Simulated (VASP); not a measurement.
A run of VASP 6.6.1 is set up as follows.

The input INCAR:

```
SYSTEM = TiSi12N16
ALGO = Normal
EDIFF = 1E-6
ENCUT = 520
GGA = PS
GGA_COMPAT = .FALSE.
ISIF = 2
ISMEAR = -1
LASPH = .TRUE.
LCHARG = .TRUE.
LELF = .TRUE.
LREAL = .FALSE.
LVHAR = .TRUE.
LWAVE = .FALSE.
NBANDS = 90
NELM = 120
PREC = Accurate
SIGMA = 0.01
```

KPOINTS

```
Automatic mesh
0
Gamma
  1 1 1
  0.25 0.25 0.25
```

The input POSCAR:

```
TiSi12N16
1.0
    7.6633883300      0.0000000000      0.0000000000
   -3.8316941700      6.6366889800      0.0000000000
    0.0000000000      0.0000000000      5.8522780000
Si N Ti
12 16 1
Direct
    0.2297091600      0.8214449600      0.3750469800
    0.4072071400      0.2295008500      0.1288119000
    0.8206682000      0.5897461900      0.1285376500
    0.1770855700      0.4073931000      0.3760210000
    0.5904740600      0.7675580100      0.3757679600
    0.7679733800      0.1757161100      0.1295465100
    0.2297751400      0.8263745100      0.8792393800
    0.4015941100      0.2288984000      0.6240475800
    0.8260173700      0.5952355500      0.6238760800
    0.1716352700      0.4017524400      0.8806742100
    0.5964291000      0.7682632000      0.8805839000
    0.7680851900      0.1704626100      0.6253130800
    0.3325685300      0.6661347000      0.3784035000
    0.6651249700      0.3310291400      0.1261714300
    0.9679555100      0.6629689300      0.3721747600
    0.3014224400      0.9684795100      0.1311068000
    0.6621543600      0.6915885900      0.1321524800
    0.3353819600      0.3052541500      0.3725533100
    0.0297414600      0.3342374500      0.1324289000
    0.6961208000      0.0285637100      0.3733335600
    0.3325182200      0.6656297900      0.8765340400
    0.6653199100      0.3313784000      0.6280123600
    0.9650089800      0.6752102900      0.8794118700
    0.2899858000      0.9656919400      0.6239777100
    0.6752703800      0.7080512400      0.6250180200
    0.3223719400      0.2889140800      0.8794690000
    0.0327625100      0.3220686800      0.6251041500
    0.7075424900      0.0314145200      0.8807385100
   -0.0013644200     -0.0014131800     -0.2477457500
```

Potentials or basis: VASP PAW PBE potentials, release 64 (Si, N, Ti_sv).

Run with:

```sh
$ cat potpaw_PBE.64/Si/POTCAR potpaw_PBE.64/N/POTCAR potpaw_PBE.64/Ti_sv/POTCAR > POTCAR
$ mpirun -np 1 vasp_std > vasp.out
```

Problem. What does it give for the largest force?

Solution. 0.248 eV/Å.

Problem. What does it give for the pressure?

Solution. -0.6 GPa.

Problem. Estimate the band gap on the k mesh.

Solution. 0.29 eV.

Forces in eV/Å, atoms in the order of the input:
```
Si  -0.053 -0.138 -0.045
Si   0.015  0.073  0.018
Si   0.056 -0.108  0.028
Si  -0.057  0.111 -0.026
Si  -0.020 -0.073 -0.022
Si   0.051  0.137  0.045
Si  -0.050 -0.098  0.062
Si   0.043  0.144 -0.031
Si   0.049 -0.076 -0.012
Si  -0.044  0.080  0.010
Si  -0.056 -0.149  0.034
Si   0.037  0.107 -0.062
N   -0.029 -0.055  0.003
N    0.031  0.051 -0.003
N    0.191  0.111  0.113
N    0.094  0.079 -0.054
N    0.027  0.033 -0.096
N   -0.027 -0.028  0.091
N   -0.189 -0.113 -0.114
N   -0.091 -0.081  0.056
N   -0.005 -0.003  0.051
N    0.013  0.001 -0.050
N    0.020  0.132 -0.102
N   -0.148 -0.092  0.101
N   -0.002  0.140  0.066
N    0.002 -0.139 -0.063
N   -0.019 -0.137  0.103
N    0.152  0.090 -0.104
Ti   0.006  0.000  0.003
```

Caveat: the PAW data sets were made with another functional, which shifts forces and pressure a little.

The PBEsol single point behind this (29 atoms in its input) took 5.3 min of wall time on one MPI rank of Intel Xeon 8481C. The host was shared with other jobs, which can slow a run.
